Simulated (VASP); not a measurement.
Set up this calculation in VASP 6.6.1, as the native input.

```yaml
Task: single point
Functional: PBE
Potentials_or_basis: VASP PAW PBE potentials, release 64 (Cu, B)
Cutoff: 600 eV
k_mesh: 4 × 4 × 4
Occupations: gaussian, width 0.2 eV
Spin: no spin polarisation
Dipole_correction: no
Further_INCAR_settings: ALGO = Normal; EDIFF = 1e-06; NBANDS = 46
```

The structure of Cu3B lies in POSCAR:

```
Cu3B
1.0
    4.5713935682      0.0000000000      0.0000000000
   -2.2856967841      3.9589429608      0.0000000000
    0.0000000000      0.0000000000      4.8874627710
Cu B
6 2
Direct
    0.3267429688      0.0000000000      0.2184178940
    0.0000000000      0.3267429688      0.2184178940
    0.6732570312      0.6732570312      0.2184178940
    0.0000000000      0.6732570312      0.7815821060
    0.6732570312      0.0000000000      0.7815821060
    0.3267429688      0.3267429688      0.7815821060
    0.3333333333      0.6666666667      0.5000000000
    0.6666666667      0.3333333333      0.5000000000
```

The cell was generated, and may not be a known phase.

The input as run:

INCAR

```
SYSTEM = Cu3B
PREC     = Accurate       ! precision mode
ENCUT    = 600            ! plane-wave cutoff, eV
EDIFF    = 1E-6           ! SCF threshold, eV
ISMEAR   = 0              ! smearing method
SIGMA    = 0.2            ! smearing width, eV
LREAL    = .FALSE.        ! projectors in reciprocal space
LASPH    = .TRUE.         ! aspherical terms in the spheres
NELM     = 120            ! most SCF steps
ALGO     = Normal         ! electronic algorithm
ISIF     = 2              ! what is computed and relaxed
LWAVE    = .FALSE.        ! write WAVECAR
LCHARG   = .FALSE.        ! write CHGCAR
GGA      = PE             ! functional
NBANDS   = 46             ! bands
GGA_COMPAT= .FALSE.
```

KPOINTS

```
Automatic mesh
0
G
  4 4 4
  0 0 0
```

Potentials or basis: VASP PAW PBE potentials, release 64 (Cu, B).

The run is started by

```sh
$ cat potpaw_PBE.64/Cu/POTCAR potpaw_PBE.64/B/POTCAR > POTCAR
$ mpirun -np 1 vasp_std > vasp.out
```

It gave:

```yaml
Pressure: 1.2 GPa
Largest_force: 0.022 eV/Å
Band_gap_on_the_k_mesh: zero (bands 36 and 37 overlap by 0.90 eV)
```

Caveat: the k points lie up to 0.40 Å⁻¹ apart, too coarse for converged energies and pressures of a metal.

Run time: 92 s on 1 thread of Intel Xeon 8481C (shared host), peak memory 0.25 GiB.
